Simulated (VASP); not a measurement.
A run of VASP 6.6.1 is set up as follows.

File INCAR:

```
SYSTEM = InGaAs2
ALGO     = Normal         ! electronic algorithm
EDIFF    = 1E-6           ! SCF threshold, eV
ENCUT    = 400            ! plane-wave cutoff, eV
GGA      = PS             ! functional
GGA_COMPAT= .FALSE.      
ISIF     = 2              ! what is computed and relaxed
ISMEAR   = -1             ! smearing method
LASPH    = .TRUE.         ! aspherical terms in the spheres
LCHARG   = .FALSE.        ! write CHGCAR
LREAL    = .FALSE.        ! projectors in reciprocal space
LWAVE    = .FALSE.        ! write WAVECAR
NBANDS   = 46             ! bands
NELM     = 120            ! most SCF steps
PREC     = Accurate       ! precision mode
SIGMA    = 0.05           ! smearing width, eV
```

File KPOINTS:

```
k-points
0
G
  4 6 4
  0 0 0
```

POSCAR

```
InGaAs2
1.0
    0.0000000000      0.0000000000      6.5704770000
    3.9889250000      0.0000000000      0.0000000000
   -0.0000010000      7.3743970000      0.0000000000
Ga In As
2 2 4
Direct
    0.0004700000      0.0000000000      0.3122980000
    0.5004700000      0.5000010000      0.1561490000
    0.0004700000      0.5000000000      0.8017800000
    0.5004700000      0.0000000000      0.6245950000
    0.3745300000      0.0000000000      0.3122980000
    0.3745300000      0.5000000000      0.8017800000
    0.8745300000      0.5000010000      0.1561490000
    0.8745300000      0.0000000000      0.6245950000
```

Potentials or basis: VASP PAW PBE potentials, release 64 (Ga_d, In_d, As).

The run is started by

```sh
$ cat potpaw_PBE.64/Ga_d/POTCAR potpaw_PBE.64/In_d/POTCAR potpaw_PBE.64/As/POTCAR > POTCAR
$ mpirun -np 1 vasp_std > vasp.out
```

Problem. Predict the largest force.

Solution. 2.113 eV/Å.

Problem. Estimate the band gap on the k mesh.

Solution. 0.01 eV.

Forces in eV/Å, atoms in the order of the input:
```
Ga   0.000 -0.059  0.024
Ga   0.000 -0.868 -0.066
In   0.000  0.914 -0.812
In   0.000  0.938 -0.354
As   0.000 -1.706 -0.754
As   0.000  1.765  1.163
As   0.000 -0.478 -0.009
As   0.000 -0.507  0.809
```

Caveat: the smearing spreads over this small gap; semilocal functionals underestimate gaps, and a narrow one can read as zero; the PAW data sets were made with another functional, which shifts forces and pressure a little; spin-orbit coupling is left out, which moves the levels of the heavy elements. A k mesh can miss the band edges.

Timing: the PBEsol single point behind this (8 atoms in its input) took 4.8 min (wall time) on one MPI rank of virtual AMD Turin. The host was shared, so the time is rough.
